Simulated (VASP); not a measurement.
# TiAl14 in VASP: notebook

TiAl14 is run at these levels: PBE; tasks: single point.

Everything below comes from runs of VASP 6.6.1. Logs are shortened: lines on timing, memory, paths and dates and some standing lists are left out, and cuts for length are marked.

## (1) The cell of the first run

The cell holds a slab with vacuum, 15 atoms: a = 4.949 Å, b = 4.949 Å, c = 21.332 Å, α = 90.00°, β = 90.00°, γ = 120.00°.

## (2) Single point, PBE

The input, INCAR:

```
ALGO     = Normal         # electronic algorithm
DIPOL    = 0.5 0.5 0.500
EDIFF    = 1E-6           # SCF threshold, eV
ENCUT    = 400            # plane-wave cutoff, eV
GGA      = PE             # functional
GGA_COMPAT= False        
IDIPOL   = 3            
ISIF     = 2              # what is computed and relaxed
ISMEAR   = 1              # smearing method
LASPH    = True           # aspherical terms in the spheres
LCHARG   = False          # write CHGCAR
LDIPOL   = True         
LREAL    = False          # projectors in reciprocal space
LWAVE    = False          # write WAVECAR
NBANDS   = 40             # bands
NELM     = 120            # most SCF steps
NELMDL   = -8           
PREC     = Accurate       # precision mode
SIGMA    = 0.1            # smearing width, eV
```

The input, KPOINTS:

```
k-points
0
Gamma
  9 9 1
```

The input, POSCAR:

```
TiAl14
1.0
    4.2859434061      2.4744905793      0.0000000000
   -4.2859434061      2.4744905793      0.0000000000
    0.0000000000      0.0000000000     21.3318960504
Al Ti
14 1
Direct
    0.0024171962      0.0000000000      0.2826717749
    0.3333333333      0.6690838629      0.2826717749
    0.6642494705      0.3309161371      0.2826717749
    0.3333333333      1.0000000000      0.3917152835
    0.6666666667      0.6666666667      0.3932332778
    0.0000000000      0.3333333333      0.3932332778
    0.6665674633      1.0000000000      0.5005379002
    0.0000992034      0.6667658700      0.5005379002
    0.3333333333      0.3332341300      0.5005379002
    0.0018246524      0.0000000000      0.6090497043
    0.3333333333      0.6684913190      0.6090497043
    0.6648420143      0.3315086810      0.6090497043
    0.6666666667      0.6666666667      0.7162627861
    0.0000000000      0.3333333333      0.7162627861
    0.3333333333      1.0000000000      0.7125003145
```

Potentials or basis: VASP PAW PBE potentials, release 64 (Al, Ti_sv).

The run is started by

```bash
cat potpaw_PBE.64/Al/POTCAR potpaw_PBE.64/Ti_sv/POTCAR > POTCAR
mpirun -np 1 vasp_std > vasp.out
```

OUTCAR:

```text
EDIFF = 1E-6
   ENCUT = 400
   GGA = PE
   ISIF = 2
   ISMEAR = 1
   LASPH = True
   LREAL = False
   NELM = 120
   NELMDL = -8
   PREC = Accurate

 ion  position               nearest neighbor table
   1  0.002  0.000  0.283-   2 2.84   3 2.84   4 2.84   3 2.87   3 2.87   2 2.87   2 2.87   6 2.88
                             5 2.88
   2  0.333  0.669  0.283-   1 2.84   3 2.84   4 2.84   3 2.87   1 2.87   1 2.87   3 2.87   6 2.88
                             5 2.88
   3  0.664  0.331  0.283-   2 2.84   1 2.84   4 2.84   1 2.87   2 2.87   1 2.87   2 2.87   6 2.88
                             5 2.88
   4  0.333  0.000  0.392-   1 2.84   2 2.84   3 2.84   8 2.85   7 2.85   9 2.85   6 2.86   5 2.86
                             5 2.86   5 2.86   6 2.86   6 2.86
   5  0.667  0.667  0.393-   7 2.82   8 2.82   9 2.82   6 2.86   6 2.86   6 2.86   4 2.86   4 2.86
                             4 2.86   1 2.88   2 2.88   3 2.88
   6  0.000  0.333  0.393-   9 2.82   8 2.82   7 2.82   5 2.86   5 2.86   5 2.86   4 2.86   4 2.86
                             4 2.86   1 2.88   3 2.88   2 2.88
   7  0.667  0.000  0.501-   5 2.82   6 2.82  12 2.84  11 2.84   4 2.85  10 2.85   8 2.86   9 2.86
                             9 2.86   9 2.86   8 2.86   8 2.86
   8  0.000  0.667  0.501-   6 2.82   5 2.82  11 2.84  10 2.84   4 2.85  12 2.85   7 2.86   9 2.86
                             9 2.86   7 2.86   7 2.86   9 2.86
   9  0.333  0.333  0.501-   6 2.82   5 2.82  10 2.84  12 2.84   4 2.85  11 2.85   7 2.86   8 2.86
                             8 2.86   7 2.86   7 2.86   8 2.86
  10  0.002  0.000  0.609-  15 2.75  14 2.82  13 2.82   9 2.84   8 2.84  11 2.84  12 2.84   7 2.85
                            11 2.87  12 2.87  12 2.87  11 2.87
  11  0.333  0.668  0.609-  15 2.75  14 2.82  13 2.82   8 2.84   7 2.84  10 2.84  12 2.84   9 2.85
                            12 2.87  12 2.87  10 2.87  10 2.87
  12  0.665  0.332  0.609-  15 2.75  13 2.82  14 2.82   9 2.84   7 2.84  10 2.84  11 2.84   8 2.85
                            11 2.87  11 2.87  10 2.87  10 2.87
  13  0.667  0.667  0.716-  12 2.82  10 2.82  11 2.82  14 2.86  14 2.86  14 2.86  15 2.86  15 2.86
                            15 2.86
  14  0.000  0.333  0.716-  10 2.82  11 2.82  12 2.82  13 2.86  13 2.86  13 2.86  15 2.86  15 2.86
                            15 2.86
  15  0.333  0.000  0.713-  10 2.75  11 2.75  12 2.75  14 2.86  13 2.86  13 2.86  14 2.86  14 2.86
                            13 2.86

  LATTYP: Found a hexagonal cell.
 ALAT       =     4.9489811585
 C/A-ratio  =     4.3103611364

  Lattice vectors:

 A1 = (   4.2859434061,   2.4744905793,   0.0000000000)
 A2 = (  -4.2859434061,   2.4744905793,   0.0000000000)
 A3 = (   0.0000000000,   0.0000000000,  21.3318960504)

Analysis of symmetry for initial positions (statically):
=====================================================================
 Subroutine PRICEL returns:
 Original cell was already a primitive cell.
[... 167 lines left out ...]
   LRPA    =     F    only Hartree local field effects (RPA)
 non-spin polarized calculation
 Methfessel and Paxton  Order N= 1 SIGMA  =   0.10
  energy-cutoff  :      400.00
  volume of cell :      452.47
 maximum number of plane-waves:      8248
   NGX = 17   NGY = 17   NGZ = 69

 dipolmoment           0.000000      0.000000      0.542948 electrons x Angstroem

 number of electron      54.0000005 magnetization

 dipolmoment           0.000000      0.000000     -0.016787 electrons x Angstroem

 Free energy of the ion-electron system (eV)
  ---------------------------------------------------
  ext. energy  EPLUGINS =         0.00000000
  ---------------------------------------------------
  free energy    TOTEN  =       -58.23425621 eV

  energy without entropy =      -58.23218285  energy(sigma->0) =      -58.23356509

 E-fermi :   2.6220     XC(G=0):  -6.4691

 val. band max:        2.6181237563   @ k =   0.1111   0.1111   0.0000
 cond. band min:       2.6222535497   @ k =   0.4444   0.1111   0.0000
 fundamental gap:      0.0041297933
 Fermi energy:         2.6219736323

 k-point     1 :       0.0000    0.0000    0.0000
  band No.  band energies     occupation
      1     -54.2461      2.00000
      2     -30.6876      2.00000
      3     -30.4623      2.00000
      4     -30.4623      2.00000
      5      -8.2168      2.00000
      6      -7.3408      2.00000
[... 493 lines left out ...]
     38       5.2781      0.00000
     39       5.2781      0.00000
 [bands above 39 left out]

------------------------ aborting loop because EDIFF is reached ----------------------------------------

 vacuum level on the upper side and lower side of the slab       (xc-potential included)        -0.446        -0.285

  FORCE on cell =-STRESS in cart. coord.  units (eV):
  Direction    XX          YY          ZZ          XY          YZ          ZX
  --------------------------------------------------------------------------------------
  -------------------------------------------------------------------------------------
  Total       -2.5234624     -2.5234624     -0.1428294      0.0000000      0.0000000      0.0000000
  in kB       -8.9354356     -8.9354356     -0.5057507      0.0000000      0.0000000      0.0000000
  external PRESSURE =      -6.1255406 kB  Pullay stress =       0.0000000 kB

 VOLUME and BASIS-vectors are now :
 -----------------------------------------------------------------------------
  energy-cutoff  :      400.00
  volume of cell :      452.47
      direct lattice vectors                 reciprocal lattice vectors
     4.285943406  2.474490579  0.000000000     0.116660430  0.202061792  0.000000000
    -4.285943406  2.474490579  0.000000000    -0.116660430  0.202061792  0.000000000
     0.000000000  0.000000000 21.331896050     0.000000000  0.000000000  0.046878158

 POSITION                                       TOTAL-FORCE (eV/Angst)
 -----------------------------------------------------------------------------------
      0.01036      0.00598      6.02992         0.002743      0.001583      0.001386
     -1.43901      2.48047      6.02992        -0.002743      0.001583      0.001386
      1.42865      2.46253      6.02992        -0.000000     -0.003167      0.001386
      1.42865      0.82483      8.35603        -0.000000      0.000000     -0.005541
      0.00000      3.29932      8.38841        -0.000000      0.000000     -0.000013
     -1.42865      0.82483      8.38841        -0.000000      0.000000     -0.000013
      2.85687      1.64941     10.67742         0.000368      0.000213      0.004680
     -2.85730      1.65015     10.67742        -0.000000     -0.000425      0.004680
      0.00043      1.64941     10.67742        -0.000368      0.000213      0.004680
      0.00782      0.00452     12.99218        -0.003166     -0.001828     -0.006047
     -1.43647      2.47901     12.99218         0.003166     -0.001828     -0.006047
      1.42865      2.46546     12.99218        -0.000000      0.003656     -0.006047
      0.00000      3.29932     15.27924        -0.000000      0.000000     -0.001116
     -1.42865      0.82483     15.27924        -0.000000      0.000000     -0.001116
      1.42865      0.82483     15.19898        -0.000000      0.000000      0.007742
 -----------------------------------------------------------------------------------
    total drift:                               -0.000075     -0.000044      0.000266

  FREE ENERGIE OF THE ION-ELECTRON SYSTEM (eV)
  ---------------------------------------------------
  free  energy   TOTEN  =       -58.2342562114 eV

  energy  without entropy=      -58.2321828480  energy(sigma->0) =      -58.23356509

 vacuum level on the upper side and lower side of the slab         6.177         6.345
```

stdout:

```text
POSCAR found type information on POSCAR AlTi
 POSCAR found :  2 types and      15 ions
 scaLAPACK will be used
 LDA part: xc-table for (Slater+PW92), standard interpolation
 POSCAR, INCAR and KPOINTS ok, starting setup
 FFT: planning ... GRIDC
 FFT: planning ... GRID_SOFT
 FFT: planning ... GRID
 WAVECAR not read
 entering main loop
```

Wall time 5.5 min (1 thread of Intel Xeon 8481C, shared host); peak memory 0.43 GiB.

Results:

* Free energy: -58.2343 eV
* Largest force: 0.008 eV/Å
* Band gap on the k mesh: zero (bands 27 and 28 overlap by 1.07 eV)

Forces in eV/Å, atoms in the order of the input:
```
Al   0.003  0.002  0.001
Al  -0.003  0.002  0.001
Al   0.000 -0.003  0.001
Al   0.000  0.000 -0.006
Al   0.000  0.000  0.000
Al   0.000  0.000  0.000
Al   0.000  0.000  0.005
Al   0.000  0.000  0.005
Al   0.000  0.000  0.005
Al  -0.003 -0.002 -0.006
Al   0.003 -0.002 -0.006
Al   0.000  0.004 -0.006
Al   0.000  0.000 -0.001
Al   0.000  0.000 -0.001
Ti   0.000  0.000  0.008
```

## (3) Single point, PBE

The input, INCAR:

```
SYSTEM = TiAl14
  PREC = Accurate
  ENCUT = 400
  EDIFF = 1E-6
  ISMEAR = 1
  SIGMA = 0.1
  LREAL = .False.
  LASPH = .True.
  NELM = 120
  ALGO = Normal
  ISIF = 2
  LWAVE = .False.
  LCHARG = .False.
  LDIPOL = .True.
  IDIPOL = 3
  DIPOL = 0.5 0.5 0.500
  GGA = PE
  NBANDS = 40
  GGA_COMPAT = .False.
  NELMDL = -8
```

The input, KPOINTS:

```
regular mesh
0
Gamma
  6 6 1
  0 0 0
```

The input, POSCAR:

```
TiAl14
1.0
    4.2859434061      2.4744905793      0.0000000000
   -4.2859434061      2.4744905793      0.0000000000
    0.0000000000      0.0000000000     21.3318960504
Al Ti
14 1
Direct
    0.0046930271      0.0000000000      0.2804964975
    0.3333333333      0.6713596938      0.2804964975
    0.6619736396      0.3286403062      0.2804964975
    0.3333333333      1.0000000000      0.3898437984
    0.6666666667      0.6666666667      0.3928335985
    0.0000000000      0.3333333333      0.3928335985
    0.6686736976      1.0000000000      0.5011458404
   -0.0020070309      0.6646596357      0.5011458404
    0.3333333333      0.3353403643      0.5011458404
   -0.0015118034      0.0000000000      0.6102026159
    0.3333333333      0.6651548633      0.6102026159
    0.6681784701      0.3348451367      0.6102026159
    0.6666666667      0.6666666667      0.7175907823
    0.0000000000      0.3333333333      0.7175907823
    0.3333333333      1.0000000000      0.7137584425
```

Potentials or basis: VASP PAW PBE potentials, release 64 (Al, Ti_sv).

The run is started by

```bash
cat potpaw_PBE.64/Al/POTCAR potpaw_PBE.64/Ti_sv/POTCAR > POTCAR
mpirun -np 1 vasp_std > vasp.out
```

Wall time 2.7 min (1 thread of Intel Xeon 8481C, shared host); peak memory 0.39 GiB.

Results (log left out):

```yaml
Free_energy: -58.0934 eV
Largest_force: 0.004 eV/Å
Band_gap_on_the_k_mesh: zero (bands 27 and 28 overlap by 0.87 eV)
```

Forces in eV/Å, atoms in the order of the input:
```
Al   0.000  0.000 -0.004
Al   0.000  0.000 -0.004
Al   0.000  0.000 -0.004
Al   0.000  0.000 -0.002
Al   0.000  0.000  0.001
Al   0.000  0.000  0.001
Al  -0.002 -0.001  0.001
Al   0.000  0.002  0.001
Al   0.002 -0.001  0.001
Al  -0.002 -0.001  0.002
Al   0.002 -0.001  0.002
Al   0.000  0.002  0.002
Al   0.000  0.000  0.001
Al   0.000  0.000  0.001
Ti   0.000  0.000  0.001
```

Levels at points of the mesh, in eV from the Fermi level:
| k point | band 24 | band 25 | band 26 | band 27 | band 28 | band 29 | band 30 | band 31 |
| --- | --- | --- | --- | --- | --- | --- | --- | --- |
| (0.00, 0.00, 0.00) | -1.64 | -1.50 | -1.29 | -0.81 | -0.81 | -0.80 | -0.08 | -0.08 |
| (0.50, 0.00, 0.00) | -1.00 | -0.22 | -0.03 | -0.01 | 0.36 | 0.97 | 1.03 | 1.08 |
